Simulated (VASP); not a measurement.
# PbS (Fm-3m) in VASP: relaxation of cell and atoms with LDA

Aim: the relaxation of cell and atoms of PbS with LDA.

Program: VASP 6.6.1. These are calculated values, not measurements. Logs are shortened: lines on timing, memory, paths and dates and some standing lists are left out, and cuts for length are marked.

## 1. The cell of the first run

The structure is cubic, space group Fm-3m (No. 225). The conventional cell has a = 5.930 Å, b = 5.930 Å, c = 5.930 Å, α = 90.00°, β = 90.00°, γ = 90.00°. Within 3.9 Å of Pb (site symmetry m-3m) lie 6 S at 2.96 Å. Within 3.9 Å of S (site symmetry m-3m) lie 6 Pb at 2.96 Å.

## 2. Relaxation of cell and atoms, LDA

File INCAR:

```
SYSTEM = PbS
ALGO = Normal
EDIFF = 1E-7
EDIFFG = -0.02
ENCUT = 500
GGA_COMPAT = .False.
IBRION = 2
ISIF = 3
ISMEAR = -1
LASPH = .True.
LCHARG = .False.
LREAL = .False.
LWAVE = .False.
NELM = 120
NELMIN = 4
NSW = 80
PREC = Accurate
SIGMA = 0.02
```

File KPOINTS:

```
k-points
0
Gamma
  4 4 4
  0 0 0
```

File POSCAR:

```
PbS
1.0
    5.9300000000      0.0000000000      0.0000000000
    0.0000000000      5.9300000000      0.0000000000
    0.0000000000      0.0000000000      5.9300000000
Pb S
4 4
Direct
    0.0000000000      0.0000000000      0.0000000000
    0.0000000000      0.5000000000      0.5000000000
    0.5000000000      0.0000000000      0.5000000000
    0.5000000000      0.5000000000      0.0000000000
    0.5000000000      0.5000000000      0.5000000000
    0.0000000000      0.0000000000      0.5000000000
    0.0000000000      0.5000000000      0.0000000000
    0.5000000000      0.0000000000      0.0000000000
```

Potentials or basis: VASP PAW LDA potentials, release 64 (Pb_d, S).

Command:

```sh
> cat potpaw_LDA.64/Pb_d/POTCAR potpaw_LDA.64/S/POTCAR > POTCAR
> mpirun -np 1 vasp_std > vasp.out
```

OUTCAR:

```text
SYSTEM = PbS
   EDIFF = 1E-7
   EDIFFG = -0.02
   ENCUT = 500
   IBRION = 2
   ISIF = 3
   ISMEAR = -1
   LASPH = .True.
   LREAL = .False.
   NELM = 120
   NELMIN = 4
   NSW = 80
   PREC = Accurate

 ion  position               nearest neighbor table
   1  0.000  0.000  0.000-   6 2.96   7 2.96   8 2.96   6 2.96   7 2.96   8 2.96
   2  0.000  0.500  0.500-   5 2.96   6 2.96   7 2.96   7 2.96   6 2.96   5 2.96
   3  0.500  0.000  0.500-   5 2.96   6 2.96   8 2.96   8 2.96   5 2.96   6 2.96
   4  0.500  0.500  0.000-   5 2.96   7 2.96   8 2.96   5 2.96   8 2.96   7 2.96
   5  0.500  0.500  0.500-   2 2.96   3 2.96   4 2.96   4 2.96   3 2.96   2 2.96
   6  0.000  0.000  0.500-   1 2.96   2 2.96   3 2.96   1 2.96   2 2.96   3 2.96
   7  0.000  0.500  0.000-   1 2.96   2 2.96   4 2.96   2 2.96   1 2.96   4 2.96
   8  0.500  0.000  0.000-   1 2.96   3 2.96   4 2.96   3 2.96   4 2.96   1 2.96

  LATTYP: Found a simple cubic cell.
 ALAT       =     5.9300000000

  Lattice vectors:

 A1 = (   5.9300000000,   0.0000000000,   0.0000000000)
 A2 = (   0.0000000000,   5.9300000000,   0.0000000000)
 A3 = (   0.0000000000,   0.0000000000,   5.9300000000)

Analysis of symmetry for initial positions (statically):
=====================================================================
 Subroutine PRICEL returns following result:

  LATTYP: Found a face centered cubic cell.
 ALAT       =     5.9300000000

  Lattice vectors:

 A1 = (   2.9650000000,  -2.9650000000,   0.0000000000)
 A2 = (   2.9650000000,   0.0000000000,   2.9650000000)
 A3 = (   0.0000000000,  -2.9650000000,   2.9650000000)

   4 primitive cells build up your supercell.

 Routine SETGRP: Setting up the symmetry group for a
 simple cubic supercell.

 Subroutine GETGRP returns: Found 48 space group operations
 (whereof 48 operations were pure point group operations)
 out of a pool of 48 trial point group operations.

The static configuration has the point symmetry O_h .

Analysis of symmetry for dynamics (positions and initial velocities):
=====================================================================
 Subroutine PRICEL returns following result:

  LATTYP: Found a face centered cubic cell.
 ALAT       =     5.9300000000

  Lattice vectors:

 A1 = (   2.9650000000,  -2.9650000000,   0.0000000000)
 A2 = (   2.9650000000,   0.0000000000,   2.9650000000)
 A3 = (   0.0000000000,  -2.9650000000,   2.9650000000)

   4 primitive cells build up your supercell.

 Routine SETGRP: Setting up the symmetry group for a
 simple cubic supercell.

 Subroutine GETGRP returns: Found 48 space group operations
 (whereof 48 operations were pure point group operations)
 out of a pool of 48 trial point group operations.

The dynamic configuration has the point symmetry O_h .

 Subroutine INISYM returns: Found 48 space group operations
 (whereof 48 operations are pure point group operations),
 and found     4 'primitive' translations

----------------------------------------------------------------------------------------

                                     Primitive cell

  volume of cell :      52.1320

  direct lattice vectors                    reciprocal lattice vectors
     2.965000000 -2.965000000  0.000000000     0.168634064 -0.168634064 -0.168634064
     2.965000000  0.000000000  2.965000000     0.168634064  0.168634064  0.168634064
     0.000000000 -2.965000000  2.965000000    -0.168634064 -0.168634064  0.168634064

  length of vectors
     4.193143212  4.193143212  4.193143212     0.292082767  0.292082767  0.292082767

  position of ions in fractional coordinates (direct lattice)
     0.000000000  0.000000000  0.000000000
     0.500000000  0.500000000  0.500000000

  ion indices of the primitive-cell ions
   primitive index   ion index
                 1           1
                 2           7

----------------------------------------------------------------------------------------

 KPOINTS: k-points

Automatic generation of k-mesh.
 Grid dimensions read from file:
 generate k-points for:    4    4    4

 Generating k-lattice:

  Cartesian coordinates                     Fractional coordinates (reciprocal lattice)
     0.042158516  0.000000000  0.000000000     0.250000000  0.000000000  0.000000000
     0.000000000  0.042158516  0.000000000     0.000000000  0.250000000  0.000000000
     0.000000000  0.000000000  0.042158516     0.000000000  0.000000000  0.250000000

  Length of vectors
     0.042158516  0.042158516  0.042158516

  Shift w.r.t. Gamma in fractional coordinates (k-lattice)
     0.000000000  0.000000000  0.000000000

 Subroutine IBZKPT returns following result:
 ===========================================

 Found     10 irreducible k-points:

 Following reciprocal coordinates:
            Coordinates               Weight
  0.000000  0.000000  0.000000      1.000000
  0.250000  0.000000  0.000000      6.000000
  0.500000  0.000000  0.000000      3.000000
  0.250000  0.250000  0.000000     12.000000
  0.500000  0.250000  0.000000     12.000000
  0.500000  0.500000  0.000000      3.000000
  0.250000  0.250000  0.250000      8.000000
  0.500000  0.250000  0.250000     12.000000
  0.500000  0.500000  0.250000      6.000000
  0.500000  0.500000  0.500000      1.000000
   k-points           NKPTS =     10   k-points in BZ     NKDIM =     10   number of bands    NBANDS=     48
   number of dos      NEDOS =    301   number of ions     NIONS =      8
   total plane-waves  NPLWV = 110592
   dimension x,y,z NGX =    48 NGY =   48 NGZ =   48
   dimension x,y,z NGXF=    96 NGYF=   96 NGZF=   96
   ions per type =               4   4
   NGX,Y,Z   is equivalent  to a cutoff of  13.46, 13.46, 13.46 a.u.
   NGXF,Y,Z  is equivalent  to a cutoff of  26.91, 26.91, 26.91 a.u.
 SYSTEM =  PbS
   PREC   = accura    normal or accurate (medium, high low for compatibility)
   ISTART =      0    job   : 0-new  1-cont  2-samecut
   ICHARG =      2    charge: 1-file 2-atom 10-const
   ISPIN  =      1    spin polarized calculation?
   LNONCOLLINEAR =      F non collinear calculations
   LSORBIT =      F    spin-orbit coupling
   LASPH  =      T    aspherical Exc in radial PAW
   ENCUT  =  500.0 eV  36.75 Ry    6.06 a.u.  10.81 10.81 10.81*2*pi/ulx,y,z
   NELM   =    120;   NELMIN=  4; NELMDL= -5     # of ELM steps
   EDIFF  = 0.1E-06   stopping-criterion for ELM
   LREAL  =      F    real-space projection
   EDIFFG = -.2E-01   stopping-criterion for IOM
   NSW    =     80    number of steps for IOM
   IBRION =      2    ionic relax: 0-MD 1-quasi-New 2-CG
   NFREE  =      1    steps in history (QN), initial steepest desc. (CG)
   ISIF   =      3    stress and relaxation
   ISYM   =      2    0-nonsym 1-usesym 2-fastsym
   POTIM  = 0.5000    time-step for ionic-motion
   TEBEG  =    0.0;   TEEND  =   0.0 temperature during run
   PSTRESS=    0.0 pullay stress
   NELECT =      80.0000    total number of electrons
   NUPDOWN=      -1.0000    fix difference up-down
   EMIN   =  10.00;   EMAX   =-10.00  energy-range for DOS
   EFERMI =   0.00;   METHOD = LEGACY
   ISMEAR =    -1;   SIGMA  =   0.02  broadening in eV -4-tet -1-fermi 0-gaus
   EFERMI_NEDOS =   21; number of points for ismear=-14 and -15
   IALGO  =     38    algorithm
   IMIX   =      4    mixing-type and parameters
     AMIX     =   0.40;   BMIX     =  1.00
     AMIX_MAG =   1.60;   BMIX_MAG =  1.00
  volume/ion in A,a.u.               =      26.07       175.90
  Fermi-wavevector in a.u.,A,eV,Ry     =   1.189552  2.247928 19.252709  1.415034
  Thomas-Fermi vector in A             =   2.325657
   LORBIT       =      0    0 simple, 1 ext, 2 COOP (PROOUT), +10 PAW based schemes
   GGA     = CA    functional components
   LHFCALC =     F    Hartree Fock is set to
   AEXX    =    0.0000 exact exchange contribution
   IVDW    =     0    specifies the selected vdW correction
   LEPSILON=     F    determine dielectric tensor
   LRPA    =     F    only Hartree local field effects (RPA)
 conjugate gradient relaxation of ions
 non-spin polarized calculation
  energy-cutoff  :      500.00
  volume of cell :      208.53
 maximum number of plane-waves:      5400
 NGX is ok and might be reduce to    48

--------------------------------------- Ionic step        1  -------------------------------------------

 number of electron      79.9999987 magnetization

 Free energy of the ion-electron system (eV)
  ---------------------------------------------------
  ext. energy  EPLUGINS =         0.00000000
  ---------------------------------------------------
  free energy    TOTEN  =       -39.85042535 eV

  energy without entropy =      -39.85022960  energy(sigma->0) =      -39.85032748

------------------------ aborting loop because EDIFF is reached ----------------------------------------

  FORCE on cell =-STRESS in cart. coord.  units (eV):
  Direction    XX          YY          ZZ          XY          YZ          ZX
  --------------------------------------------------------------------------------------
  -------------------------------------------------------------------------------------
  Total       -3.0574012     -3.0574012     -3.0574012     -0.0000000     -0.0000000     -0.0000000
  in kB      -23.4908606    -23.4908606    -23.4908606     -0.0000000     -0.0000000     -0.0000000
  external PRESSURE =     -23.4908606 kB  Pullay stress =       0.0000000 kB

 VOLUME and BASIS-vectors are now :
 -----------------------------------------------------------------------------
  energy-cutoff  :      500.00
  volume of cell :      208.53
      direct lattice vectors                 reciprocal lattice vectors
     5.930000000  0.000000000  0.000000000     0.168634064  0.000000000  0.000000000
     0.000000000  5.930000000  0.000000000     0.000000000  0.168634064  0.000000000
     0.000000000  0.000000000  5.930000000     0.000000000  0.000000000  0.168634064
[... 43 lines left out ...]
 POSITION                                       TOTAL-FORCE (eV/Angst)
 -----------------------------------------------------------------------------------
      5.82067      0.00000     -0.00000        -0.000000      0.000000      0.000000
     -0.00000      2.91033      2.91033         0.000000     -0.000000     -0.000000
      2.91033      5.82067      2.91033        -0.000000     -0.000000     -0.000000
      2.91033      2.91033      0.00000         0.000000      0.000000      0.000000
      2.91033      2.91033      2.91033         0.000000     -0.000000     -0.000000
      5.82067     -0.00000      2.91033         0.000000     -0.000000      0.000000
     -0.00000      2.91033      5.82067         0.000000     -0.000000     -0.000000
      2.91033     -0.00000      5.82067         0.000000     -0.000000     -0.000000
 -----------------------------------------------------------------------------------
    total drift:                                0.000000      0.000000      0.000000

  FREE ENERGIE OF THE ION-ELECTRON SYSTEM (eV)
  ---------------------------------------------------
  free  energy   TOTEN  =       -39.9047591394 eV

  energy  without entropy=      -39.9013395176  energy(sigma->0) =      -39.90304933

--------------------------------------- Ionic step        3  -------------------------------------------

 number of electron      79.9999989 magnetization

 Free energy of the ion-electron system (eV)
  ---------------------------------------------------
  ext. energy  EPLUGINS =         0.00000000
  ---------------------------------------------------
  free energy    TOTEN  =       -39.91271066 eV

  energy without entropy =      -39.90996699  energy(sigma->0) =      -39.91133882

 E-fermi :   6.2404     XC(G=0): -10.2214

 val. band max:        6.2171532559   @ k =   0.5000   0.5000   0.5000
 cond. band min:       6.2637056381   @ k =   0.5000   0.5000   0.5000
 fundamental gap:      0.0465523821
 Fermi energy:         6.2404294470

 k-point     1 :       0.0000    0.0000    0.0000
  band No.  band energies     occupation
      1     -10.8739      2.00000
      2     -10.8739      2.00000
      3     -10.8739      2.00000
      4     -10.7191      2.00000
      5     -10.7191      2.00000
      6     -10.7191      2.00000
[... 521 lines left out ...]
 POSITION                                       TOTAL-FORCE (eV/Angst)
 -----------------------------------------------------------------------------------
     -0.00000      0.00000      0.00000        -0.000000      0.000000     -0.000000
     -0.00000      2.92465      2.92465         0.000000     -0.000000     -0.000000
      2.92465     -0.00000      2.92465         0.000000      0.000000      0.000000
      2.92465      2.92465      0.00000        -0.000000      0.000000      0.000000
      2.92465      2.92465      2.92465        -0.000000      0.000000     -0.000000
     -0.00000     -0.00000      2.92465        -0.000000      0.000000     -0.000000
     -0.00000      2.92465      0.00000        -0.000000      0.000000     -0.000000
      2.92465      0.00000     -0.00000        -0.000000     -0.000000     -0.000000
 -----------------------------------------------------------------------------------
    total drift:                                0.000000      0.000000     -0.000000

  FREE ENERGIE OF THE ION-ELECTRON SYSTEM (eV)
  ---------------------------------------------------
  free  energy   TOTEN  =       -39.9127106619 eV

  energy  without entropy=      -39.9099669850  energy(sigma->0) =      -39.91133882

 reached required accuracy - stopping structural energy minimisation
```

It took 2.6 min on 1 thread of Oxide Virtual Turin-like, shared host; peak memory 0.27 GiB.

Results:

```
Free energy                           : -39.9127 eV
Relaxed volume                        : 25.02 Å³/atom
Relaxed cell                          : a = 5.849 Å, b = 5.849 Å, c = 5.849 Å, α = 90.00°, β = 90.00°, γ = 90.00°
Space group after relaxing (to 0.1 Å) : Fm-3m (No. 225)
Energy gained by relaxing             : 7.8 meV/atom
Ionic steps                           : 3
Pressure after relaxing               : 0.0 GPa
Band gap on the k mesh                : 0.05 eV
```

Step by step:
```
step  energy change (eV)  largest force (eV/Å)  pressure (GPa)  volume (Å³)
   1              0.0000                0.0000           -2.35       208.53
   2             -0.0543                0.0000            0.86       197.21
   3             -0.0623                0.0000            0.01       200.13
```

Final structure:
```
Pb S
1.0
     5.84930    0.00000    0.00000
     0.00000    5.84930    0.00000
     0.00000    0.00000    5.84930
Pb S
4 4
Cartesian
  0.0000 0.0000 0.0000
  0.0000 2.9246 2.9246
  2.9246 0.0000 2.9246
  2.9246 2.9246 0.0000
  2.9246 2.9246 2.9246
  0.0000 0.0000 2.9246
  0.0000 2.9246 0.0000
  2.9246 0.0000 0.0000
```

Caveat: spin-orbit coupling is left out, which moves the levels of the heavy elements. A k mesh can miss the band edges.
